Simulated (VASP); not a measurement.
# Bi (Im-3m) in VASP: a series of runs

The runs below take Bi through relaxation of cell and atoms, with PBEsol+D3(BJ).

Everything below comes from runs of VASP 6.6.1. Logs are shortened: lines on timing, memory, paths and dates and some standing lists are left out, and cuts for length are marked.

## 1. The cell of the first run

The structure is cubic, space group Im-3m (No. 229). Conventional cell: a = 3.963 Å, b = 3.963 Å, c = 3.963 Å, α = 90.00°, β = 90.00°, γ = 90.00°. Bi (site symmetry m-3m) has 14 Bi at 3.43 to 3.96 Å within 4.5 Å.

This isn't the form of Bi at room conditions, which is rhombohedral.

## 2. Relaxation of cell and atoms, PBEsol+D3(BJ)

File INCAR:

```
  ALGO = Normal
  EDIFF = 1E-7
  EDIFFG = -0.002
  ENCUT = 500
  GGA = PS
  GGA_COMPAT = F
  IBRION = 2
  ISIF = 3
  ISMEAR = 0
  IVDW = 12
  LASPH = T
  LCHARG = F
  LREAL = F
  LWAVE = F
  NELM = 120
  NELMIN = 4
  NSW = 100
  PREC = Accurate
  SIGMA = 0.1
```

File KPOINTS:

```
k-points
0
Gamma
  16 16 16
```

File POSCAR:

```
Bi
1.0
   -1.9814305318      1.9814305318      1.9814305318
    1.9814305318     -1.9814305318      1.9814305318
    1.9814305318      1.9814305318     -1.9814305318
Bi
1
Direct
    0.0000000000      0.0000000000      0.0000000000
```

Potentials or basis: VASP PAW PBE potentials, release 64 (Bi_d).

On the command line:

```sh
$ cat potpaw_PBE.64/Bi_d/POTCAR > POTCAR
$ mpirun -np 1 vasp_std > vasp.out
```

OUTCAR:

```text
EDIFF = 1E-7
   EDIFFG = -0.002
   ENCUT = 500
   GGA = PS
   IBRION = 2
   ISIF = 3
   ISMEAR = 0
   IVDW = 12
   LASPH = T
   LREAL = F
   NELM = 120
   NELMIN = 4
   NSW = 100
   PREC = Accurate
 IVDW          = 12

 ion  position               nearest neighbor table
   1  0.000  0.000  0.000-

  LATTYP: Found a body centered cubic cell.
 ALAT       =     3.9628610636

  Lattice vectors:

 A1 = (  -1.9814305318,   1.9814305318,   1.9814305318)
 A2 = (   1.9814305318,  -1.9814305318,   1.9814305318)
 A3 = (   1.9814305318,   1.9814305318,  -1.9814305318)

Analysis of symmetry for initial positions (statically):
=====================================================================
 Subroutine PRICEL returns:
 Original cell was already a primitive cell.

 Routine SETGRP: Setting up the symmetry group for a
 body centered cubic supercell.

 Subroutine GETGRP returns: Found 48 space group operations
 (whereof 48 operations were pure point group operations)
 out of a pool of 48 trial point group operations.

The static configuration has the point symmetry O_h .

Analysis of symmetry for dynamics (positions and initial velocities):
=====================================================================
 Subroutine PRICEL returns:
 Original cell was already a primitive cell.

 Routine SETGRP: Setting up the symmetry group for a
 body centered cubic supercell.

 Subroutine GETGRP returns: Found 48 space group operations
 (whereof 48 operations were pure point group operations)
 out of a pool of 48 trial point group operations.

The dynamic configuration has the point symmetry O_h .

 Subroutine INISYM returns: Found 48 space group operations
 (whereof 48 operations are pure point group operations),
 and found     1 'primitive' translations

----------------------------------------------------------------------------------------

                                     Primitive cell

  volume of cell :      31.1169

  direct lattice vectors                    reciprocal lattice vectors
    -1.981430532  1.981430532  1.981430532     0.000000000  0.252342937  0.252342937
     1.981430532 -1.981430532  1.981430532     0.252342937  0.000000000  0.252342937
     1.981430532  1.981430532 -1.981430532     0.252342937  0.252342937  0.000000000

  length of vectors
     3.431938353  3.431938353  3.431938353     0.356866804  0.356866804  0.356866804

  position of ions in fractional coordinates (direct lattice)
     0.000000000  0.000000000  0.000000000

  ion indices of the primitive-cell ions
   primitive index   ion index
                 1           1

----------------------------------------------------------------------------------------

 KPOINTS: k-points

Automatic generation of k-mesh.
 Grid dimensions read from file:
 generate k-points for:   16   16   16

 Generating k-lattice:

  Cartesian coordinates                     Fractional coordinates (reciprocal lattice)
     0.000000000  0.015771434  0.015771434     0.062500000  0.000000000  0.000000000
     0.015771434  0.000000000  0.015771434     0.000000000  0.062500000  0.000000000
     0.015771434  0.015771434  0.000000000     0.000000000  0.000000000  0.062500000

  Length of vectors
     0.022304175  0.022304175  0.022304175

  Shift w.r.t. Gamma in fractional coordinates (k-lattice)
     0.000000000  0.000000000  0.000000000

 Subroutine IBZKPT returns following result:
 ===========================================

 Found    145 irreducible k-points:

 Following reciprocal coordinates:
            Coordinates               Weight
  0.000000  0.000000  0.000000      1.000000
  0.062500  0.000000  0.000000     12.000000
  0.125000  0.000000  0.000000     12.000000
  0.187500  0.000000  0.000000     12.000000
  0.250000  0.000000  0.000000     12.000000
  0.312500  0.000000  0.000000     12.000000
[... 16 lines left out ...]
  0.187500  0.187500  0.000000     24.000000
  0.250000  0.187500  0.000000     48.000000
 [... further k-points ...]
   k-points           NKPTS =    145   k-points in BZ     NKDIM =    145   number of bands    NBANDS=     11
   number of dos      NEDOS =    301   number of ions     NIONS =      1
   total plane-waves  NPLWV =  21952
   dimension x,y,z NGX =    28 NGY =   28 NGZ =   28
   dimension x,y,z NGXF=    56 NGYF=   56 NGZF=   56
   ions per type =               1
   NGX,Y,Z   is equivalent  to a cutoff of  13.56, 13.56, 13.56 a.u.
   NGXF,Y,Z  is equivalent  to a cutoff of  27.13, 27.13, 27.13 a.u.
 SYSTEM =  unknown system
   PREC   = accura    normal or accurate (medium, high low for compatibility)
   ISTART =      0    job   : 0-new  1-cont  2-samecut
   ICHARG =      2    charge: 1-file 2-atom 10-const
   ISPIN  =      1    spin polarized calculation?
   LNONCOLLINEAR =      F non collinear calculations
   LSORBIT =      F    spin-orbit coupling
   LASPH  =      T    aspherical Exc in radial PAW
   ENCUT  =  500.0 eV  36.75 Ry    6.06 a.u.   6.26  6.26  6.26*2*pi/ulx,y,z
   NELM   =    120;   NELMIN=  4; NELMDL= -5     # of ELM steps
   EDIFF  = 0.1E-06   stopping-criterion for ELM
   LREAL  =      F    real-space projection
   EDIFFG = -.2E-02   stopping-criterion for IOM
   NSW    =    100    number of steps for IOM
   IBRION =      2    ionic relax: 0-MD 1-quasi-New 2-CG
   NFREE  =      1    steps in history (QN), initial steepest desc. (CG)
   ISIF   =      3    stress and relaxation
   ISYM   =      2    0-nonsym 1-usesym 2-fastsym
   POTIM  = 0.5000    time-step for ionic-motion
   TEBEG  =    0.0;   TEEND  =   0.0 temperature during run
   PSTRESS=    0.0 pullay stress
   NELECT =      15.0000    total number of electrons
   NUPDOWN=      -1.0000    fix difference up-down
   EMIN   =  10.00;   EMAX   =-10.00  energy-range for DOS
   EFERMI =   0.00;   METHOD = LEGACY
   ISMEAR =     0;   SIGMA  =   0.10  broadening in eV -4-tet -1-fermi 0-gaus
   EFERMI_NEDOS =   21; number of points for ismear=-14 and -15
   IALGO  =     38    algorithm
   IMIX   =      4    mixing-type and parameters
     AMIX     =   0.40;   BMIX     =  1.00
     AMIX_MAG =   1.60;   BMIX_MAG =  1.00
  volume/ion in A,a.u.               =      31.12       209.99
  Fermi-wavevector in a.u.,A,eV,Ry     =   1.283630  2.425708 22.418388  1.647705
  Thomas-Fermi vector in A             =   2.415871
   LORBIT       =      0    0 simple, 1 ext, 2 COOP (PROOUT), +10 PAW based schemes
   GGA     = PS    functional components
   LHFCALC =     F    Hartree Fock is set to
   AEXX    =    0.0000 exact exchange contribution
   IVDW    =    12    specifies the selected vdW correction
   LEPSILON=     F    determine dielectric tensor
   LRPA    =     F    only Hartree local field effects (RPA)
 conjugate gradient relaxation of ions
 non-spin polarized calculation
 Gauss-broadening in eV      SIGMA  =   0.10
  energy-cutoff  :      500.00
  volume of cell :       31.12
 maximum number of plane-waves:       802
 NGX is ok and might be reduce to    28

--------------------------------------- Ionic step        1  -------------------------------------------

 number of electron      14.9999994 magnetization

 Free energy of the ion-electron system (eV)
  ---------------------------------------------------
  ext. energy  EPLUGINS =         0.00000000
  ---------------------------------------------------
  free energy    TOTEN  =        -4.21223620 eV

  energy without entropy =       -4.20781203  energy(sigma->0) =       -4.21002412

------------------------ aborting loop because EDIFF is reached ----------------------------------------

 Edisp (eV)   -0.52323

 E8    (eV) :    -0.3742

  FORCE on cell =-STRESS in cart. coord.  units (eV):
  Direction    XX          YY          ZZ          XY          YZ          ZX
  --------------------------------------------------------------------------------------
  -------------------------------------------------------------------------------------
  Total      -0.95668    -0.95668    -0.95668     0.00000    -0.00000     0.00000
  in kB     -49.25867   -49.25867   -49.25867     0.00000    -0.00000     0.00000
  external pressure =      -49.26 kB  Pullay stress =        0.00 kB
[... 176 lines left out ...]
  energy  without entropy=       -4.7777503690  energy(sigma->0) =       -4.77917691

--------------------------------------- Ionic step        6  -------------------------------------------

 number of electron      15.0000003 magnetization

 Free energy of the ion-electron system (eV)
  ---------------------------------------------------
  ext. energy  EPLUGINS =         0.00000000
  ---------------------------------------------------
  free energy    TOTEN  =        -4.20552932 eV

  energy without entropy =       -4.20268442  energy(sigma->0) =       -4.20410687

 E-fermi :   8.8932     XC(G=0): -10.8744

 val. band max:        8.8925932791   @ k =   0.3125   0.1250   0.0625
 cond. band min:       8.9021570365   @ k =  -0.2500   0.3750   0.1250
 fundamental gap:      0.0095637573
 Fermi energy:         8.8932341409

 k-point     1 :       0.0000    0.0000    0.0000
  band No.  band energies     occupation
      1     -14.1232      2.00000
      2     -14.1232      2.00000
      3     -14.1232      2.00000
      4     -13.9492      2.00000
      5     -13.9492      2.00000
      6      -5.2837      2.00000
      7      14.7053      0.00000
      8      14.7053      0.00000
      9      14.7053      0.00000
     10      19.2365      0.00000
     11      19.3970      0.00000
[... 309 lines left out ...]
 k-point    24 :       0.2500    0.1875    0.0000
  band No.  band energies     occupation
      1     -14.1426      2.00000
      2     -14.0724      2.00000
      3     -13.9764      2.00000
      4     -13.9668      2.00000
      5     -13.9036      2.00000
      6      -2.5708      2.00000
      7       5.7321      2.00000
      8       8.7216      1.98476
      9      12.0548      0.00000
     10      17.2715      0.00000
     11      18.6404      0.00000

 [... further k-points ...]

------------------------ aborting loop because EDIFF is reached ----------------------------------------

 Edisp (eV)   -0.57508

 E8    (eV) :    -0.4116

  FORCE on cell =-STRESS in cart. coord.  units (eV):
  Direction    XX          YY          ZZ          XY          YZ          ZX
  --------------------------------------------------------------------------------------
  -------------------------------------------------------------------------------------
  Total       0.00045     0.00045     0.00045    -0.00000     0.00000    -0.00000
  in kB       0.02551     0.02551     0.02551    -0.00000     0.00000    -0.00000
  external pressure =        0.03 kB  Pullay stress =        0.00 kB
[... 16 lines left out ...]
  FREE ENERGIE OF THE ION-ELECTRON SYSTEM (eV)
  ---------------------------------------------------
  free  energy   TOTEN  =        -4.7806102147 eV

  energy  without entropy=       -4.7777653197  energy(sigma->0) =       -4.77918777

 reached required accuracy - stopping structural energy minimisation
```

It took 3.5 min on 1 thread of Intel Xeon 8481C, shared host; peak memory 0.21 GiB.

Results:

```yaml
Free_energy: -4.7806 eV
Relaxed_volume: 28.45 Å³/atom
Relaxed_cell: a = 3.331 Å, b = 3.331 Å, c = 3.331 Å, α = 109.47°, β = 109.47°, γ = 109.47°
Space_group_after_relaxing_to_0.1_Å: Im-3m (No. 229)
Energy_gained_by_relaxing: 45.1 meV/atom
Ionic_steps: 6
Pressure_after_relaxing: 0.0 GPa
Band_gap_on_the_k_mesh: zero (an odd number of electrons rules out a gap without spin polarisation)
Dispersion_energy_per_atom: -0.575 eV
```

Step by step:
```tsv
step	energy change (eV)	largest force (eV/Å)	pressure (GPa)	volume (Å³)
1	0.0000	0.0000	-4.93	31.12
2	-0.0273	0.0000	4.18	27.00
3	-0.0451	0.0000	-0.03	28.46
4	-0.0451	0.0000	0.11	28.41
5	-0.0451	0.0000	-0.07	28.48
6	-0.0451	0.0000	0.00	28.45
```

Final structure:
```yaml
crystal:
  lattice:
    - [-1.92313, 1.92313, 1.92313]
    - [1.92313, -1.92313, 1.92313]
    - [1.92313, 1.92313, -1.92313]
  atoms:
    - { symbol: Bi, position: [0.00000, 0.00000, 0.00000] }
```

Caveat: the PAW data sets were made with another functional, which shifts forces and pressure a little; spin-orbit coupling is left out, which moves the levels of the heavy elements.

## 3. Relaxation of cell and atoms, PBEsol+D3(BJ)

This run uses another cell than the first one, of 28.48 Å³/atom.

File INCAR:

```
PREC = Accurate
ENCUT = 500
EDIFF = 1E-7
ISMEAR = 0
SIGMA = 0.1
LREAL = False
LASPH = True
NELM = 120
ALGO = Normal
ISIF = 3
LWAVE = False
LCHARG = False
GGA = PS
IVDW = 12
IBRION = 2
NSW = 100
EDIFFG = -0.002
GGA_COMPAT = False
NELMIN = 4
```

File KPOINTS:

```
Automatic mesh
0
Gamma
  16 16 16
```

File POSCAR:

```
Bi
1.0
   -1.9238684606      1.9238684606      1.9238684606
    1.9238684606     -1.9238684606      1.9238684606
    1.9238684606      1.9238684606     -1.9238684606
Bi
1
Direct
    0.0000000000      0.0000000000      0.0000000000
```

Potentials or basis: VASP PAW PBE potentials, release 64 (Bi_d).

On the command line:

```sh
$ cat potpaw_PBE.64/Bi_d/POTCAR > POTCAR
$ mpirun -np 1 vasp_std > vasp.out
```

It used 37 s of CPU time on 1 thread of Intel Xeon 8481C, with other jobs on the host.

Results (log left out):

```yaml
Free_energy: -4.7791 eV
Relaxed_volume: 28.45 Å³/atom
Relaxed_cell: a = 3.331 Å, b = 3.331 Å, c = 3.331 Å, α = 109.47°, β = 109.47°, γ = 109.47°
Space_group_after_relaxing_to_0.1_Å: Im-3m (No. 229)
Energy_gained_by_relaxing: 0.0 meV/atom
Ionic_steps: 3
Pressure_after_relaxing: 0.0 GPa
Band_gap_on_the_k_mesh: zero (an odd number of electrons rules out a gap without spin polarisation)
Dispersion_energy_per_atom: -0.575 eV
```

Final structure:
```cif
data_structure
_symmetry_space_group_name_H-M 'P 1'
_symmetry_Int_Tables_number 1
_cell_length_a 3.3311
_cell_length_b 3.3311
_cell_length_c 3.3311
_cell_angle_alpha 109.471
_cell_angle_beta 109.471
_cell_angle_gamma 109.471
_cell_volume 28.45
loop_
_atom_site_label
_atom_site_type_symbol
_atom_site_fract_x
_atom_site_fract_y
_atom_site_fract_z
_atom_site_occupancy
Bi1 Bi 0.00000 0.00000 0.00000 1
```

Levels at points of the mesh, in eV from the Fermi level:
```tsv
k point	band 5	band 6	band 7	band 8	band 9	band 10
(0.00, 0.00, 0.00)	-22.84	-14.18	5.81	5.81	5.81	10.34
(0.50, 0.00, 0.00)	-22.73	-10.59	-5.61	1.77	3.71	6.32
(0.50, 0.50, 0.50)	-22.76	-8.06	-2.00	-2.00	-2.00	3.45
```

Caveat: the PAW data sets were made with another functional, which shifts forces and pressure a little; spin-orbit coupling is left out, which moves the levels of the heavy elements.
